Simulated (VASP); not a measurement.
Write the native input for VASP 6.6.1 that does the following.

- Task: single point
- Functional: LDA
- Potentials or basis: VASP PAW LDA potentials, release 64 (Cd, Pd)
- Cutoff: 520 eV
- k mesh: 4 × 4 × 4
- Occupations: methfessel-paxton, width 0.1 eV
- Spin: no spin polarisation
- Dipole correction: no
- Further INCAR settings: ALGO = Normal; EDIFF = 1e-07; NBANDS = 31

The structure of Cd3Pd lies in POSCAR:

```
Cd3Pd
1.0
    4.2756400000      0.0201900000      0.0259700000
    0.0201900000      4.1730800000      0.0134200000
    0.0259700000      0.0134200000      4.1940300000
Cd Pd
3 1
Direct
    0.9788554921      0.5348485562      0.5107669607
    0.4968800000      0.0185300000      0.5352900000
    0.4881100000      0.5065700000      0.9662900000
    0.9595000000      0.0200600000      0.9918600000
```

One way to write it, as run:

INCAR

```
SYSTEM = Cd3Pd
  ALGO = Normal
  EDIFF = 1E-7
  ENCUT = 520
  ISIF = 2
  ISMEAR = 1
  LASPH = .True.
  LCHARG = .True.
  LELF = .True.
  LREAL = .False.
  LVHAR = .True.
  LWAVE = .False.
  NBANDS = 31
  NELM = 80
  PREC = Accurate
  SIGMA = 0.1
```

KPOINTS

```
k-points
0
Gamma
  4 4 4
  0 0 0
```

Potentials or basis: VASP PAW LDA potentials, release 64 (Cd, Pd).

Run with:

```bash
$ cat potpaw_LDA.64/Cd/POTCAR potpaw_LDA.64/Pd/POTCAR > POTCAR
$ mpirun -np 1 vasp_std > vasp.out
```

It gave:

```
Pressure               : -4.3 GPa
Largest force          : 1.231 eV/Å
Band gap on the k mesh : zero (bands 23 and 24 overlap by 4.83 eV)
```

Caveat: the k points lie up to 0.38 Å⁻¹ apart, too coarse for converged energies and pressures of a metal; forces of over 1 eV/Å act on the atoms, so gaps and moduli don't describe the material at rest.

It took 28 s on 1 thread of Intel(R) Xeon(R) 6975P-C (Granite Rapids) (shared host), peak memory 0.19 GiB.
